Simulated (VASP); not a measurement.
Set up this calculation in VASP 6.6.1, as the native input.

```yaml
Task: single point
Functional: PBE
Potentials_or_basis: VASP PAW PBE potentials, release 64 (Gd, N)
Cutoff: 600 eV
k_mesh: 14 × 14 × 14
Occupations: gaussian, width 0.1 eV
Spin: no spin polarisation
Dipole_correction: no
Further_INCAR_settings: ALGO = Normal; EDIFF = 1e-06; NBANDS = 18
```

The structure of GdN lies in POSCAR:

```
GdN
1.0
    0.0000000000      2.4329327275      2.4329327275
    2.4329327275      0.0000000000      2.4329327275
    2.4329327275      2.4329327275      0.0000000000
Gd N
1 1
Direct
    0.0000000000      0.0000000000      0.0000000000
    0.5000000000      0.5000000000      0.5000000000
```

One way to write it, as run:

INCAR

```
SYSTEM = GdN
  PREC = Accurate
  ENCUT = 600
  EDIFF = 1E-6
  ISMEAR = 0
  SIGMA = 0.1
  LREAL = .False.
  LASPH = .True.
  NELM = 200
  ALGO = Normal
  ISIF = 2
  LWAVE = .False.
  LCHARG = .False.
  GGA = PE
  NBANDS = 18
  GGA_COMPAT = .False.
  LMAXMIX = 6
```

KPOINTS

```
regular mesh
0
Gamma
  14 14 14
  0 0 0
```

Potentials or basis: VASP PAW PBE potentials, release 64 (Gd, N).

Launch:

```sh
$ cat potpaw_PBE.64/Gd/POTCAR potpaw_PBE.64/N/POTCAR > POTCAR
$ mpirun -np 1 vasp_std > vasp.out
```

It gave:

```
Pressure               : 0.4 GPa
Band gap on the k mesh : zero (an odd number of electrons rules out a gap without spin polarisation)
```

Caveat: spin-orbit coupling is left out, which moves the levels of the heavy elements; an odd number of electrons without spin polarisation forces a metal; a magnetic or distorted state may lie lower; the run has no spin polarisation; semilocal functionals describe open f shells poorly, which spoils levels, moments and volumes.

Run time: 4.9 min on 1 thread of Intel Xeon 8481C, with other jobs on the host, peak memory 0.23 GiB.
